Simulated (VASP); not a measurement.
# AlAs (F-43m) in VASP: notebook

Runs on AlAs. Level: PBE. Tasks: single point.

Program: VASP 6.6.1. These are calculated values, not measurements. Logs are shortened: lines on timing, memory, paths and dates and some standing lists are left out, and cuts for length are marked.

### 1 The cell of the first run

It takes space group F-43m (No. 216, cubic). The conventional cell has a = 5.678 Å, b = 5.678 Å, c = 5.678 Å, α = 90.00°, β = 90.00°, γ = 90.00°. Within 3.2 Å of Al (site symmetry -43m) lie 4 As at 2.46 Å. As (site symmetry -43m) has 4 Al at 2.46 Å within 3.2 Å.

### 2 Single point, PBE

Contents of INCAR:

```
PREC     = Accurate       # precision mode
ENCUT    = 500            # plane-wave cutoff, eV
EDIFF    = 1E-6           # SCF threshold, eV
ISMEAR   = 0              # smearing method
SIGMA    = 0.01           # smearing width, eV
LREAL    = F              # projectors in reciprocal space
LASPH    = T              # aspherical terms in the spheres
NELM     = 120            # most SCF steps
ALGO     = Normal         # electronic algorithm
ISIF     = 2              # what is computed and relaxed
LWAVE    = F              # write WAVECAR
LCHARG   = F              # write CHGCAR
GGA      = PE             # functional
NBANDS   = 11             # bands
GGA_COMPAT= F
```

Contents of KPOINTS:

```
Automatic mesh
0
Gamma
  8 8 8
```

Contents of POSCAR:

```
AlAs
1.0
    0.0000000000      2.8389251757      2.8389251757
    2.8389251757      0.0000000000      2.8389251757
    2.8389251757      2.8389251757      0.0000000000
Al As
1 1
Direct
    0.0000000000      0.0000000000      0.0000000000
    0.2500000000      0.2500000000      0.2500000000
```

Potentials or basis: VASP PAW PBE potentials, release 64 (Al, As).

The run is started by

```
$ cat potpaw_PBE.64/Al/POTCAR potpaw_PBE.64/As/POTCAR > POTCAR
$ mpirun -np 1 vasp_std > vasp.out
```

OUTCAR:

```text
PREC = Accurate
   ENCUT = 500
   EDIFF = 1E-6
   ISMEAR = 0
   LREAL = F
   LASPH = T
   NELM = 120
   ISIF = 2
   GGA = PE

 ion  position               nearest neighbor table
   1  0.000  0.000  0.000-   2 2.46   2 2.46   2 2.46   2 2.46
   2  0.250  0.250  0.250-   1 2.46   1 2.46   1 2.46   1 2.46

  LATTYP: Found a face centered cubic cell.
 ALAT       =     5.6778503514

  Lattice vectors:

 A1 = (   0.0000000000,   2.8389251757,   2.8389251757)
 A2 = (   2.8389251757,   0.0000000000,   2.8389251757)
 A3 = (   2.8389251757,   2.8389251757,   0.0000000000)

Analysis of symmetry for initial positions (statically):
=====================================================================
 Subroutine PRICEL returns:
 Original cell was already a primitive cell.

 Routine SETGRP: Setting up the symmetry group for a
 face centered cubic supercell.

 Subroutine GETGRP returns: Found 24 space group operations
 (whereof 24 operations were pure point group operations)
 out of a pool of 48 trial point group operations.

The static configuration has the point symmetry T_d .

Analysis of symmetry for dynamics (positions and initial velocities):
=====================================================================
 Subroutine PRICEL returns:
 Original cell was already a primitive cell.

 Routine SETGRP: Setting up the symmetry group for a
 face centered cubic supercell.

 Subroutine GETGRP returns: Found 24 space group operations
 (whereof 24 operations were pure point group operations)
 out of a pool of 48 trial point group operations.

The dynamic configuration has the point symmetry T_d .

 Subroutine INISYM returns: Found 24 space group operations
 (whereof 24 operations are pure point group operations),
 and found     1 'primitive' translations

----------------------------------------------------------------------------------------

                                     Primitive cell

  volume of cell :      45.7606

  direct lattice vectors                    reciprocal lattice vectors
     0.000000000  2.838925176  2.838925176    -0.176122993  0.176122993  0.176122993
     2.838925176  0.000000000  2.838925176     0.176122993 -0.176122993  0.176122993
     2.838925176  2.838925176  0.000000000     0.176122993  0.176122993 -0.176122993

  length of vectors
     4.014846486  4.014846486  4.014846486     0.305053973  0.305053973  0.305053973

  position of ions in fractional coordinates (direct lattice)
     0.000000000  0.000000000  0.000000000
     0.250000000  0.250000000  0.250000000

  ion indices of the primitive-cell ions
   primitive index   ion index
                 1           1
                 2           2

----------------------------------------------------------------------------------------

 KPOINTS: Automatic mesh

Automatic generation of k-mesh.
 Grid dimensions read from file:
 generate k-points for:    8    8    8

 Generating k-lattice:

  Cartesian coordinates                     Fractional coordinates (reciprocal lattice)
    -0.022015374  0.022015374  0.022015374     0.125000000  0.000000000  0.000000000
     0.022015374 -0.022015374  0.022015374     0.000000000  0.125000000  0.000000000
     0.022015374  0.022015374 -0.022015374     0.000000000  0.000000000  0.125000000

  Length of vectors
     0.038131747  0.038131747  0.038131747

  Shift w.r.t. Gamma in fractional coordinates (k-lattice)
     0.000000000  0.000000000  0.000000000

 Subroutine IBZKPT returns following result:
 ===========================================

 Found     29 irreducible k-points:

 Following reciprocal coordinates:
            Coordinates               Weight
  0.000000  0.000000  0.000000      1.000000
  0.125000  0.000000  0.000000      8.000000
  0.250000  0.000000  0.000000      8.000000
  0.375000  0.000000  0.000000      8.000000
  0.500000  0.000000  0.000000      4.000000
  0.125000  0.125000  0.000000      6.000000
[... 16 lines left out ...]
  0.500000  0.250000  0.125000     48.000000
 -0.375000  0.250000  0.125000     24.000000
 [... further k-points ...]
   k-points           NKPTS =     29   k-points in BZ     NKDIM =     29   number of bands    NBANDS=     11
   number of dos      NEDOS =    301   number of ions     NIONS =      2
   total plane-waves  NPLWV =  27000
   dimension x,y,z NGX =    30 NGY =   30 NGZ =   30
   dimension x,y,z NGXF=    60 NGYF=   60 NGZF=   60
   ions per type =               1   1
   NGX,Y,Z   is equivalent  to a cutoff of  12.42, 12.42, 12.42 a.u.
   NGXF,Y,Z  is equivalent  to a cutoff of  24.84, 24.84, 24.84 a.u.
 SYSTEM =  unknown system
   PREC   = accura    normal or accurate (medium, high low for compatibility)
   ISTART =      0    job   : 0-new  1-cont  2-samecut
   ICHARG =      2    charge: 1-file 2-atom 10-const
   ISPIN  =      1    spin polarized calculation?
   LNONCOLLINEAR =      F non collinear calculations
   LSORBIT =      F    spin-orbit coupling
   LASPH  =      T    aspherical Exc in radial PAW
   ENCUT  =  500.0 eV  36.75 Ry    6.06 a.u.   7.32  7.32  7.32*2*pi/ulx,y,z
   NELM   =    120;   NELMIN=  2; NELMDL= -5     # of ELM steps
   EDIFF  = 0.1E-05   stopping-criterion for ELM
   LREAL  =      F    real-space projection
   EDIFFG = 0.1E-04   stopping-criterion for IOM
   NSW    =      0    number of steps for IOM
   IBRION =     -1    ionic relax: 0-MD 1-quasi-New 2-CG
   NFREE  =      0    steps in history (QN), initial steepest desc. (CG)
   ISIF   =      2    stress and relaxation
   ISYM   =      2    0-nonsym 1-usesym 2-fastsym
   POTIM  = 0.5000    time-step for ionic-motion
   TEBEG  =    0.0;   TEEND  =   0.0 temperature during run
   PSTRESS=    0.0 pullay stress
   NELECT =       8.0000    total number of electrons
   NUPDOWN=      -1.0000    fix difference up-down
   EMIN   =  10.00;   EMAX   =-10.00  energy-range for DOS
   EFERMI =   0.00;   METHOD = LEGACY
   ISMEAR =     0;   SIGMA  =   0.01  broadening in eV -4-tet -1-fermi 0-gaus
   EFERMI_NEDOS =   21; number of points for ismear=-14 and -15
   IALGO  =     38    algorithm
   IMIX   =      4    mixing-type and parameters
     AMIX     =   0.40;   BMIX     =  1.00
     AMIX_MAG =   1.60;   BMIX_MAG =  1.00
  volume/ion in A,a.u.               =      22.88       154.40
  Fermi-wavevector in a.u.,A,eV,Ry     =   0.915393  1.729842 11.400923  0.837944
  Thomas-Fermi vector in A             =   2.040129
   LORBIT       =      0    0 simple, 1 ext, 2 COOP (PROOUT), +10 PAW based schemes
   GGA     = PE    functional components
   LHFCALC =     F    Hartree Fock is set to
   AEXX    =    0.0000 exact exchange contribution
   IVDW    =     0    specifies the selected vdW correction
   LEPSILON=     F    determine dielectric tensor
   LRPA    =     F    only Hartree local field effects (RPA)
 non-spin polarized calculation
 Gauss-broadening in eV      SIGMA  =   0.01
  energy-cutoff  :      500.00
  volume of cell :       45.76
 maximum number of plane-waves:      1211
 NGX is ok and might be reduce to    30
   NGX = 15   NGY = 15   NGZ = 15

 number of electron       7.9999999 magnetization

 Free energy of the ion-electron system (eV)
  ---------------------------------------------------
  ext. energy  EPLUGINS =         0.00000000
  ---------------------------------------------------
  free energy    TOTEN  =        -9.37958248 eV

  energy without entropy =       -9.37958248  energy(sigma->0) =       -9.37958248

 E-fermi :   3.9360     XC(G=0):  -9.0065

 val. band max:        3.8130435193   @ k =   0.0000   0.0000   0.0000
 cond. band min:       5.2633560246   @ k =   0.5000   0.5000   0.0000
 fundamental gap:      1.4503125054
 Fermi energy:         3.9360060990

 k-point     1 :       0.0000    0.0000    0.0000
  band No.  band energies     occupation
      1      -8.0014      2.00000
      2       3.8130      2.00000
      3       3.8130      2.00000
      4       3.8130      2.00000
      5       5.8025      0.00000
      6       8.0848      0.00000
      7       8.0848      0.00000
      8       8.0848      0.00000
      9      12.6353      0.00000
     10      12.8068      0.00000
     11      12.8068      0.00000

 k-point     2 :       0.1250    0.0000    0.0000
  band No.  band energies     occupation
      1      -7.8502      2.00000
      2       2.3880      2.00000
      3       3.6533      2.00000
      4       3.6533      2.00000
      5       6.5585      0.00000
      6       8.3647      0.00000
      7       8.3647      0.00000
      8       8.4806      0.00000
      9      12.2095      0.00000
     10      12.2095      0.00000
     11      13.3557      0.00000

 k-point     3 :       0.2500    0.0000    0.0000
  band No.  band energies     occupation
      1      -7.4310      2.00000
      2       0.4437      2.00000
      3       3.3378      2.00000
      4       3.3378      2.00000
      5       6.3929      0.00000
      6       8.7074      0.00000
      7       8.7074      0.00000
      8      10.2147      0.00000
      9      12.1049      0.00000
     10      12.1049      0.00000
     11      13.1839      0.00000

 k-point     4 :       0.3750    0.0000    0.0000
  band No.  band energies     occupation
      1      -6.8897      2.00000
      2      -1.0905      2.00000
      3       3.0856      2.00000
      4       3.0856      2.00000
      5       6.0518      0.00000
      6       8.6001      0.00000
      7       8.6001      0.00000
      8      11.4983      0.00000
      9      13.3896      0.00000
     10      13.3896      0.00000
     11      13.4967      0.00000
[... 239 lines left out ...]
 k-point    22 :       0.3750    0.2500    0.1250
  band No.  band energies     occupation
      1      -7.0803      2.00000
      2       0.0634      2.00000
      3       1.8777      2.00000
      4       2.8450      2.00000
      5       7.3975      0.00000
      6       8.0478      0.00000
      7       9.1072      0.00000
      8      10.3086      0.00000
      9      11.9561      0.00000
     10      14.2131      0.00000
     11      15.7864      0.00000

 k-point    23 :       0.5000    0.2500    0.1250
  band No.  band energies     occupation
      1      -6.5934      2.00000
      2      -0.9410      2.00000
      3       1.2960      2.00000
      4       2.4672      2.00000
      5       7.4762      0.00000
      6       8.2552      0.00000
      7       9.5759      0.00000
      8      10.6506      0.00000
      9      13.1148      0.00000
     10      14.3223      0.00000
     11      15.9452      0.00000

 k-point    24 :      -0.3750    0.2500    0.1250
  band No.  band energies     occupation
      1      -6.3424      2.00000
      2      -1.4156      2.00000
      3       1.1453      2.00000
      4       2.2860      2.00000
      5       7.4613      0.00000
      6       8.0489      0.00000
      7      10.4577      0.00000
      8      11.4214      0.00000
      9      12.1368      0.00000
     10      14.7883      0.00000
     11      16.0576      0.00000

 [... further k-points ...]
[... 5 lines left out ...]
  --------------------------------------------------------------------------------------
  -------------------------------------------------------------------------------------
  Total        0.5917111      0.5917111      0.5917111     -0.0000000     -0.0000000      0.0000000
  in kB       20.7170757     20.7170757     20.7170757     -0.0000000     -0.0000000      0.0000000
  external PRESSURE =      20.7170757 kB  Pullay stress =       0.0000000 kB

 VOLUME and BASIS-vectors are now :
 -----------------------------------------------------------------------------
  energy-cutoff  :      500.00
  volume of cell :       45.76
      direct lattice vectors                 reciprocal lattice vectors
     0.000000000  2.838925176  2.838925176    -0.176122993  0.176122993  0.176122993
     2.838925176  0.000000000  2.838925176     0.176122993 -0.176122993  0.176122993
     2.838925176  2.838925176  0.000000000     0.176122993  0.176122993 -0.176122993

 POSITION                                       TOTAL-FORCE (eV/Angst)
 -----------------------------------------------------------------------------------
      0.00000      0.00000      0.00000        -0.000000     -0.000000     -0.000000
      1.41946      1.41946      1.41946         0.000000      0.000000      0.000000
 -----------------------------------------------------------------------------------
    total drift:                               -0.000000     -0.000000     -0.000000

  FREE ENERGIE OF THE ION-ELECTRON SYSTEM (eV)
  ---------------------------------------------------
  free  energy   TOTEN  =        -9.3795824767 eV

  energy  without entropy=       -9.3795824767  energy(sigma->0) =       -9.37958248
```

It took 6.3 s on 1 thread of Intel Xeon 6975P-C (Granite Rapids), shared host; peak memory 0.16 GiB.

What came out:

| Item | Value |
| --- | --- |
| Free energy | -9.3796 eV |
| Pressure | 2.1 GPa |
| Band gap on the k mesh | 1.45 eV, indirect (least direct gap 1.99 eV) |

### 3 Single point, PBE

Contents of INCAR:

```
SYSTEM = AlAs
ALGO     = Normal         ! electronic algorithm
EDIFF    = 1E-6           ! SCF threshold, eV
ENCUT    = 500            ! plane-wave cutoff, eV
GGA      = PE             ! functional
GGA_COMPAT= .False.      
ISIF     = 2              ! what is computed and relaxed
ISMEAR   = 0              ! smearing method
LASPH    = .True.         ! aspherical terms in the spheres
LCHARG   = .True.         ! write CHGCAR
LELF     = .True.         ! ELF
LREAL    = .False.        ! projectors in reciprocal space
LVHAR    = .True.       
LWAVE    = .False.        ! write WAVECAR
NBANDS   = 11             ! bands
NELM     = 120            ! most SCF steps
PREC     = Accurate       ! precision mode
SIGMA    = 0.01           ! smearing width, eV
```

Contents of KPOINTS:

```
k-points
0
Gamma
  10 10 10
  0 0 0
```

POSCAR is that of step 2.

Potentials or basis: VASP PAW PBE potentials, release 64 (Al, As).

The run is started by

```
$ cat potpaw_PBE.64/Al/POTCAR potpaw_PBE.64/As/POTCAR > POTCAR
$ mpirun -np 1 vasp_std > vasp.out
```

Run time: 9.8 s. Hardware: 1 thread of Intel Xeon 6975P-C (Granite Rapids), shared host; peak memory 0.18 GiB.

Results (log left out):

| Item | Value |
| --- | --- |
| Free energy | -9.3810 eV |
| Pressure | 2.1 GPa |
| Band gap on the k mesh | 1.45 eV, indirect (least direct gap 1.99 eV) |

Levels at points of the mesh, in eV from the valence-band top:
```csv
k point,band 1,band 2,band 3,band 4,band 5,band 6,band 7,band 8,band 9
"(0.00, 0.00, 0.00)",-11.81,0.00,0.00,0.00,1.99,4.27,4.27,4.27,8.82
"(0.50, 0.00, 0.00)",-10.41,-5.53,-0.82,-0.82,2.11,4.67,4.67,7.73,11.12
"(0.50, 0.50, 0.00)",-9.87,-5.40,-2.15,-2.15,1.45,2.29,10.27,10.27,11.68
```

A k mesh can miss the band edges. PBE gaps usually lie below the measured ones, often by a third to a half.
